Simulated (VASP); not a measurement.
**AlP: single point with RPBE+D3(BJ)**

AlP:

```xyz
2
Lattice="0.0000 2.6699 2.6699 2.6699 0.0000 2.6699 2.6699 2.6699 0.0000" Properties=species:S:1:pos:R:3 pbc="T T T"
P     4.0048    4.0048    4.0048
Al    0.0000    0.0000    0.0000
```

```json
{
  "Program": "VASP 6.6.1",
  "Task": "single point",
  "Functional": "RPBE",
  "Dispersion": "D3(BJ)",
  "Potentials or basis": "VASP PAW PBE potentials, release 64 (P, Al)",
  "Cutoff": "500 eV",
  "k mesh": "8 × 8 × 8",
  "Occupations": "methfessel-paxton, width 0.05 eV",
  "Spin": "no spin polarisation"
}
```

```yaml
Pressure: -1.3 GPa
Band_gap_on_the_k_mesh: 1.51 eV (least direct gap 3.74 eV)
Dispersion_energy_per_atom: -1.284 eV
```

Levels at points of the mesh, in eV from the valence-band top:
```
           k point  band 1  band 2  band 3  band 4  band 5  band 6  band 7  band 8
(0.00, 0.00, 0.00)  -11.88    0.00    0.00    0.00    4.02    4.68    4.68    4.68
(0.50, 0.00, 0.00)  -10.04   -5.80   -0.80   -0.80    3.16    4.86    4.86    8.57
(0.50, 0.50, 0.00)   -9.31   -5.50   -2.23   -2.23    1.51    2.51   11.74   11.74
```

Run time: 22 s on 1 thread of Intel Xeon 8259CL (shared host), peak memory 0.16 GiB.

Caveat: the dispersion term is far too large for a dense solid, which distorts pressure and volume; the PAW data sets were made with another functional, which shifts forces and pressure a little. Expect the measured gap to be larger: semilocal functionals such as RPBE lack the derivative discontinuity.
